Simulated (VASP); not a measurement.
# Ti (P6_3/mmc) in VASP: further runs

Ti is run at these levels: LDA; tasks: single point.

All numbers are computed with VASP 6.6.1; they aren't measurements. Logs are shortened: lines on timing, memory, paths and dates and some standing lists are left out, and cuts for length are marked.

**1. The cell of the first run**

Symmetry: P6_3/mmc, No. 194, hexagonal system. The conventional cell has a = 2.867 Å, b = 2.867 Å, c = 4.520 Å, α = 90.00°, β = 90.00°, γ = 120.00°. Within 3.7 Å of Ti (site symmetry -6m2) lie 12 Ti at 2.80 to 2.87 Å.

**2. Single point, LDA**

Input file INCAR:

```
PREC     = Accurate       # precision mode
ENCUT    = 520            # plane-wave cutoff, eV
EDIFF    = 1E-6           # SCF threshold, eV
ISMEAR   = 0              # smearing method
SIGMA    = 0.1            # smearing width, eV
LREAL    = F              # projectors in reciprocal space
LASPH    = T              # aspherical terms in the spheres
NELM     = 100            # most SCF steps
ALGO     = Normal         # electronic algorithm
ISIF     = 2              # what is computed and relaxed
LWAVE    = F              # write WAVECAR
LCHARG   = F              # write CHGCAR
NBANDS   = 19             # bands
```

Input file KPOINTS:

```
regular mesh
0
Gamma
  9 9 4
```

Input file POSCAR:

```
Ti
1.0
    2.8670386270      0.0000000000      0.0000000000
   -1.4335193135      2.4829282846      0.0000000000
    0.0000000000      0.0000000000      4.5198682143
Ti
2
Direct
    0.3333333333      0.6666666667      0.2500000000
    0.6666666667      0.3333333333      0.7500000000
```

Potentials or basis: VASP PAW LDA potentials, release 64 (Ti_sv).

Launch:

```
$ cat potpaw_LDA.64/Ti_sv/POTCAR > POTCAR
$ mpirun -np 1 vasp_std > vasp.out
```

OUTCAR:

```text
PREC = Accurate
   ENCUT = 520
   EDIFF = 1E-6
   ISMEAR = 0
   LREAL = F
   LASPH = T
   NELM = 100
   ISIF = 2

 ion  position               nearest neighbor table
   1  0.333  0.667  0.250-   2 2.80   2 2.80   2 2.80   2 2.80   2 2.80   2 2.80
   2  0.667  0.333  0.750-   1 2.80   1 2.80   1 2.80   1 2.80   1 2.80   1 2.80

  LATTYP: Found a hexagonal cell.
 ALAT       =     2.8670386270
 C/A-ratio  =     1.5764936586

  Lattice vectors:

 A1 = (   2.8670386270,   0.0000000000,   0.0000000000)
 A2 = (  -1.4335193135,   2.4829282846,   0.0000000000)
 A3 = (   0.0000000000,   0.0000000000,   4.5198682143)

Analysis of symmetry for initial positions (statically):
=====================================================================
 Subroutine PRICEL returns:
 Original cell was already a primitive cell.

 Routine SETGRP: Setting up the symmetry group for a
 hexagonal supercell.

 Subroutine GETGRP returns: Found 24 space group operations
 (whereof 12 operations were pure point group operations)
 out of a pool of 24 trial point group operations.

The static configuration has the point symmetry D_3d.
 The point group associated with its full space group is D_6h.

Analysis of symmetry for dynamics (positions and initial velocities):
=====================================================================
 Subroutine PRICEL returns:
 Original cell was already a primitive cell.

 Routine SETGRP: Setting up the symmetry group for a
 hexagonal supercell.

 Subroutine GETGRP returns: Found 24 space group operations
 (whereof 12 operations were pure point group operations)
 out of a pool of 24 trial point group operations.

The dynamic configuration has the point symmetry D_3d.
 The point group associated with its full space group is D_6h.

 Subroutine INISYM returns: Found 24 space group operations
 (whereof 12 operations are pure point group operations),
 and found     1 'primitive' translations

----------------------------------------------------------------------------------------

                                     Primitive cell

  volume of cell :      32.1754

  direct lattice vectors                    reciprocal lattice vectors
     2.867038627  0.000000000  0.000000000     0.348791952  0.201375128  0.000000000
    -1.433519313  2.482928285  0.000000000     0.000000000  0.402750255  0.000000000
     0.000000000  0.000000000  4.519868214     0.000000000  0.000000000  0.221245389

  length of vectors
     2.867038627  2.867038627  4.519868214     0.402750255  0.402750255  0.221245389

  position of ions in fractional coordinates (direct lattice)
     0.333333333  0.666666667  0.250000000
     0.666666667  0.333333333  0.750000000

  ion indices of the primitive-cell ions
   primitive index   ion index
                 1           1
                 2           2

----------------------------------------------------------------------------------------

 KPOINTS: regular mesh

Automatic generation of k-mesh.
 Grid dimensions read from file:
 generate k-points for:    9    9    4

 Generating k-lattice:

  Cartesian coordinates                     Fractional coordinates (reciprocal lattice)
     0.038754661  0.022375014  0.000000000     0.111111111  0.000000000  0.000000000
     0.000000000  0.044750028  0.000000000     0.000000000  0.111111111  0.000000000
     0.000000000  0.000000000  0.055311347     0.000000000  0.000000000  0.250000000

  Length of vectors
     0.044750028  0.044750028  0.055311347

  Shift w.r.t. Gamma in fractional coordinates (k-lattice)
     0.000000000  0.000000000  0.000000000

 Subroutine IBZKPT returns following result:
 ===========================================

 Found     36 irreducible k-points:

 Following reciprocal coordinates:
            Coordinates               Weight
  0.000000  0.000000  0.000000      1.000000
  0.111111 -0.000000  0.000000      6.000000
  0.222222 -0.000000  0.000000      6.000000
  0.333333 -0.000000  0.000000      6.000000
  0.444444 -0.000000  0.000000      6.000000
  0.111111  0.111111  0.000000      6.000000
[... 16 lines left out ...]
  0.333333  0.222222  0.250000     24.000000
  0.333333  0.333333  0.250000      4.000000
 [... further k-points ...]
   k-points           NKPTS =     36   k-points in BZ     NKDIM =     36   number of bands    NBANDS=     19
   number of dos      NEDOS =    301   number of ions     NIONS =      2
   total plane-waves  NPLWV =  20736
   dimension x,y,z NGX =    24 NGY =   24 NGZ =   36
   dimension x,y,z NGXF=    48 NGYF=   48 NGZF=   72
   ions per type =               2
   NGX,Y,Z   is equivalent  to a cutoff of  13.92, 13.92, 13.24 a.u.
   NGXF,Y,Z  is equivalent  to a cutoff of  27.83, 27.83, 26.48 a.u.
 SYSTEM =  unknown system
   PREC   = accura    normal or accurate (medium, high low for compatibility)
   ISTART =      0    job   : 0-new  1-cont  2-samecut
   ICHARG =      2    charge: 1-file 2-atom 10-const
   ISPIN  =      1    spin polarized calculation?
   LNONCOLLINEAR =      F non collinear calculations
   LSORBIT =      F    spin-orbit coupling
   LASPH  =      T    aspherical Exc in radial PAW
   ENCUT  =  520.0 eV  38.22 Ry    6.18 a.u.   5.33  5.33  8.40*2*pi/ulx,y,z
   NELM   =    100;   NELMIN=  2; NELMDL= -5     # of ELM steps
   EDIFF  = 0.1E-05   stopping-criterion for ELM
   LREAL  =      F    real-space projection
   EDIFFG = 0.1E-04   stopping-criterion for IOM
   NSW    =      0    number of steps for IOM
   IBRION =     -1    ionic relax: 0-MD 1-quasi-New 2-CG
   NFREE  =      0    steps in history (QN), initial steepest desc. (CG)
   ISIF   =      2    stress and relaxation
   ISYM   =      2    0-nonsym 1-usesym 2-fastsym
   POTIM  = 0.5000    time-step for ionic-motion
   TEBEG  =    0.0;   TEEND  =   0.0 temperature during run
   PSTRESS=    0.0 pullay stress
   NELECT =      24.0000    total number of electrons
   NUPDOWN=      -1.0000    fix difference up-down
   EMIN   =  10.00;   EMAX   =-10.00  energy-range for DOS
   EFERMI =   0.00;   METHOD = LEGACY
   ISMEAR =     0;   SIGMA  =   0.10  broadening in eV -4-tet -1-fermi 0-gaus
   EFERMI_NEDOS =   21; number of points for ismear=-14 and -15
   IALGO  =     38    algorithm
   IMIX   =      4    mixing-type and parameters
     AMIX     =   0.40;   BMIX     =  1.00
     AMIX_MAG =   1.60;   BMIX_MAG =  1.00
  volume/ion in A,a.u.               =      16.09       108.57
  Fermi-wavevector in a.u.,A,eV,Ry     =   1.484696  2.805668 29.991607  2.204321
  Thomas-Fermi vector in A             =   2.598200
   LORBIT       =      0    0 simple, 1 ext, 2 COOP (PROOUT), +10 PAW based schemes
   GGA     = CA    functional components
   LHFCALC =     F    Hartree Fock is set to
   AEXX    =    0.0000 exact exchange contribution
   IVDW    =     0    specifies the selected vdW correction
   LEPSILON=     F    determine dielectric tensor
   LRPA    =     F    only Hartree local field effects (RPA)
 non-spin polarized calculation
 Gauss-broadening in eV      SIGMA  =   0.10
  energy-cutoff  :      520.00
  volume of cell :       32.18
 maximum number of plane-waves:       888
 NGX is ok and might be reduce to    24

 number of electron      24.0000002 magnetization

 Free energy of the ion-electron system (eV)
  ---------------------------------------------------
  ext. energy  EPLUGINS =         0.00000000
  ---------------------------------------------------
  free energy    TOTEN  =       -17.11541331 eV

  energy without entropy =      -17.10680223  energy(sigma->0) =      -17.11110777

 E-fermi :   8.8918     XC(G=0): -12.1568

 val. band max:        8.8853109636   @ k =   0.2222   0.2222   0.5000
 cond. band min:       8.9653327937   @ k =   0.3333   0.3333   0.2500
 fundamental gap:      0.0800218302
 Fermi energy:         8.8917585495

 k-point     1 :       0.0000    0.0000    0.0000
  band No.  band energies     occupation
      1     -47.1316      2.00000
      2     -46.9319      2.00000
      3     -24.2092      2.00000
      4     -23.3775      2.00000
      5     -23.3775      2.00000
      6     -23.2675      2.00000
[... 11 lines left out ...]
     18      10.6097      0.00000
     19      12.3437      0.00000

 k-point     2 :       0.1111   -0.0000    0.0000
  band No.  band energies     occupation
      1     -47.1146      2.00000
      2     -46.9255      2.00000
      3     -24.1738      2.00000
      4     -23.4490      2.00000
      5     -23.4013      2.00000
      6     -23.3179      2.00000
[... 11 lines left out ...]
     18      10.4993      0.00000
     19      12.4531      0.00000

 k-point     3 :       0.2222   -0.0000    0.0000
  band No.  band energies     occupation
      1     -47.0697      2.00000
      2     -46.9108      2.00000
      3     -24.0764      2.00000
      4     -23.6321      2.00000
      5     -23.4981      2.00000
      6     -23.4585      2.00000
[... 11 lines left out ...]
     18      11.1469      0.00000
     19      12.6401      0.00000

 k-point     4 :       0.3333   -0.0000    0.0000
  band No.  band energies     occupation
      1     -47.0135      2.00000
      2     -46.8986      2.00000
      3     -23.9430      2.00000
      4     -23.8422      2.00000
      5     -23.6922      2.00000
      6     -23.5202      2.00000
[... 11 lines left out ...]
     18      11.9960      0.00000
     19      12.7706      0.00000

 k-point     5 :       0.4444   -0.0000    0.0000
  band No.  band energies     occupation
      1     -46.9700      2.00000
      2     -46.8973      2.00000
      3     -23.9796      2.00000
      4     -23.8242      2.00000
      5     -23.8140      2.00000
      6     -23.5590      2.00000
[... 11 lines left out ...]
     18      12.8285      0.00000
     19      13.2145      0.00000
[... 334 lines left out ...]
      2     -46.9075      2.00000
      3     -24.0563      2.00000
      4     -23.9293      2.00000
      5     -23.6704      2.00000
      6     -23.5381      2.00000
[... 11 lines left out ...]
     18      12.7765      0.00000
     19      13.6013      0.00000

 k-point    22 :       0.2222    0.2222    0.2500
  band No.  band energies     occupation
      1     -46.9727      2.00000
      2     -46.9094      2.00000
      3     -23.9691      2.00000
      4     -23.8689      2.00000
      5     -23.6192      2.00000
      6     -23.6156      2.00000
[... 11 lines left out ...]
     18      12.6202      0.00000
     19      13.2866      0.00000

 k-point    23 :       0.3333    0.2222    0.2500
  band No.  band energies     occupation
      1     -46.9397      2.00000
      2     -46.9078      2.00000
      3     -23.9767      2.00000
      4     -23.9001      2.00000
      5     -23.7318      2.00000
      6     -23.5784      2.00000
[... 11 lines left out ...]
     18      12.7470      0.00000
     19      14.4396      0.00000

 k-point    24 :       0.3333    0.3333    0.2500
  band No.  band energies     occupation
      1     -46.9178      2.00000
      2     -46.9178      2.00000
      3     -23.8914      2.00000
      4     -23.8914      2.00000
      5     -23.8389      2.00000
      6     -23.6196      2.00000
[... 11 lines left out ...]
     18      12.3409      0.00000
     19      16.0830      0.00000

 [... further k-points ...]

------------------------ aborting loop because EDIFF is reached ----------------------------------------

  FORCE on cell =-STRESS in cart. coord.  units (eV):
  Direction    XX          YY          ZZ          XY          YZ          ZX
  --------------------------------------------------------------------------------------
  -------------------------------------------------------------------------------------
  Total        0.0023680      0.0023680     -0.0011279      0.0000000      0.0000000      0.0000000
  in kB        0.1179143      0.1179143     -0.0561621      0.0000000      0.0000000      0.0000000
  external PRESSURE =       0.0598888 kB  Pullay stress =       0.0000000 kB

 VOLUME and BASIS-vectors are now :
 -----------------------------------------------------------------------------
  energy-cutoff  :      520.00
  volume of cell :       32.18
      direct lattice vectors                 reciprocal lattice vectors
     2.867038627  0.000000000  0.000000000     0.348791952  0.201375128  0.000000000
    -1.433519313  2.482928285  0.000000000     0.000000000  0.402750255  0.000000000
     0.000000000  0.000000000  4.519868214     0.000000000  0.000000000  0.221245389

 POSITION                                       TOTAL-FORCE (eV/Angst)
 -----------------------------------------------------------------------------------
     -0.00000      1.65529      1.12997        -0.000000      0.000000      0.000000
      1.43352      0.82764      3.38990         0.000000      0.000000      0.000000
 -----------------------------------------------------------------------------------
    total drift:                               -0.000000      0.000000     -0.000000

  FREE ENERGIE OF THE ION-ELECTRON SYSTEM (eV)
  ---------------------------------------------------
  free  energy   TOTEN  =       -17.1154133112 eV

  energy  without entropy=      -17.1068022272  energy(sigma->0) =      -17.11110777
```

Wall time 28 s (1 thread of Intel Xeon Platinum 8175M at 2.50GHz (Skylake/Cascade Lake), shared host); peak memory 0.14 GiB.

Results:

```
Free energy            : -17.1154 eV
Pressure               : 0.0 GPa
Band gap on the k mesh : zero (bands 12 and 13 overlap by 0.92 eV)
```

Levels at points of the mesh, in eV from the Fermi level:
| k point | band 8 | band 9 | band 10 | band 11 | band 12 | band 13 | band 14 | band 15 | band 16 | band 17 |
| --- | --- | --- | --- | --- | --- | --- | --- | --- | --- | --- |
| (0.00, 0.00, 0.00) | -32.14 | -6.26 | -2.84 | 0.80 | 0.80 | 0.99 | 1.19 | 1.37 | 1.37 | 1.72 |
| (0.00, 0.00, 0.50) | -32.20 | -4.29 | -4.29 | 0.14 | 0.14 | 0.69 | 0.69 | 0.69 | 0.69 | 3.07 |

**3. Single point, LDA**

This run uses another cell than the first one, of 17.32 Å³/atom.

Input file INCAR:

```
PREC = Accurate ; ENCUT = 520
EDIFF = 1E-6 ; ISMEAR = 0
SIGMA = 0.1 ; LREAL = F
LASPH = T ; NELM = 100
ALGO = Normal ; ISIF = 2
LWAVE = F ; LCHARG = F
NBANDS = 19
```

KPOINTS is that of step 2.

Input file POSCAR:

```
Ti
1.0
    2.9357319200      0.0000000000      0.0000000000
   -1.4678659600      2.5424184200      0.0000000000
    0.0000000000      0.0000000000      4.6408561500
Ti
2
Direct
    0.3333333300      0.6666666700      0.2500000000
    0.6666666700      0.3333333300      0.7500000000
```

Potentials or basis: VASP PAW LDA potentials, release 64 (Ti_sv).

Launch:

```
$ cat potpaw_LDA.64/Ti_sv/POTCAR > POTCAR
$ mpirun -np 1 vasp_std > vasp.out
```

Wall time 28 s (1 thread of Intel Xeon Platinum 8175M at 2.50GHz (Skylake/Cascade Lake), shared host); peak memory 0.14 GiB.

It converged, with:

```yaml
Free_energy: -17.0482 eV
Pressure: -8.2 GPa
Band_gap_on_the_k_mesh: zero (bands 12 and 13 overlap by 0.93 eV)
```

Stress tensor (GPa, compression positive):
```
-7.99  0.00  0.00
 0.00 -7.99  0.00
 0.00  0.00 -8.75
```

Levels at points of the mesh, in eV from the Fermi level:
```tsv
k point	band 9	band 10	band 11	band 12	band 13	band 14	band 15	band 16
(0.00, 0.00, 0.00)	-6.10	-2.65	0.78	0.78	0.91	0.94	1.28	1.28
(0.00, 0.00, 0.50)	-4.24	-4.24	0.13	0.13	0.67	0.67	0.67	0.67
```

Caveat: the cell stands under tension.

The gap in the log of VASP goes by the Fermi energy; the results here count the filled bands.